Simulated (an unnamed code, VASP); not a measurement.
**NbRh in VASP and in the unnamed code**

Contents of INCAR:

```
SYSTEM = NbRh
  PREC = Accurate
  ENCUT = 600
  EDIFF = 1E-7
  ISMEAR = -1
  SIGMA = 0.15
  LREAL = .False.
  LASPH = .True.
  NELM = 100
  ALGO = Fast
  ISIF = 3
  LWAVE = .False.
  LCHARG = .False.
  GGA = CA
  IBRION = 2
  NSW = 80
  EDIFFG = -0.001
```

File KPOINTS:

```
regular mesh
0
Gamma
  14 14 12
  0 0 0
```

Contents of POSCAR:

```
NbRh
1.0
    2.8064099545      0.0000000000      0.0000000000
    0.0000000000      2.8064099545      0.0000000000
    0.0000000000      0.0000000000      3.8128840908
Nb Rh
1 1
Direct
    0.0000000000      0.0000000000      0.0000000000
    0.5000000000      0.5000000000      0.5000000000
```

Input for the unnamed code:

```yaml
crystal:
  lattice:
    - [2.8064099545, 0.0, 0.0]
    - [0.0, 2.8064099545, 0.0]
    - [0.0, 0.0, 3.8128840908]
  atoms:
    - { symbol: Nb, position: [0.0, 0.0, 0.0] }
    - { symbol: Rh, position: [0.5, 0.5, 0.5] }
basis:
  ecutwfc: 420
kpoints:
  mp_grid: { grid: [14, 14, 12] }
hamiltonian:
  xc: lda
scf:
  occupations: { method: fermi_dirac, width: 0.15 }
output:
  forces: true
  stress: true
  eigenvalues: true
relax:
  adjacent_minimum: "off"
  f_tol: 0.001
  max_steps: 60
  cell: { stress_tol: 0.01 }
```

Alike in both runs: task relaxation of cell and atoms; functional LDA; k mesh 14 × 14 × 12; occupations fermi-dirac, width 0.15 eV; no spin polarisation.

|  | VASP | unnamed code |
| --- | --- | --- |
| version | VASP 6.6.1 | unnamed code |
| potentials or method | VASP PAW LDA potentials, release 64 (Nb_sv, Rh_pv) | scalar-relativistic, plane waves, PAW |
| plane-wave cutoff (eV) | 600 | 420 |
| valence electrons in the cell | 28 | 30 |

```tsv
	VASP	unnamed code	unnamed code less VASP
gap on the k mesh at the Fermi level, each at its own relaxed structure (eV)	none	none	-
relaxed volume (Å³/atom)	15.05	15.04	-0.016
relaxed length of the cell vector where the two differ most in proportion (Å)	3.814	3.812	-0.0016
```

LDA's correlation is that of Perdew and Zunger in VASP and of Perdew and Wang (1992) in the unnamed code. A gap of «none» marks a metal or a gap that the smearing closes. VASP's potentials hold 28 valence electrons a cell and the unnamed code's 30, so a difference there can come from the potentials and not from the codes.

Cost of the runs:

|  | VASP | unnamed code |
| --- | --- | --- |
| wall time | not given | 31 s |
| run on | 1 core | 1 thread |
| processor | Intel Xeon Platinum 8175M (Skylake/Cascade Lake) | Arm Neoverse V2 |
| launch command | `mpirun -np 1 vasp_std > vasp.out` | `dft run input.yaml --threads 1 --pin off --max-ram 3072MiB --backend cpu --events-out ev --progress --plain --runs-dir out` |

Each run was timed once on a host shared with other jobs, which can slow it. The unnamed code's time covers its whole relaxation, of 5 steps. The unnamed code was a development build.
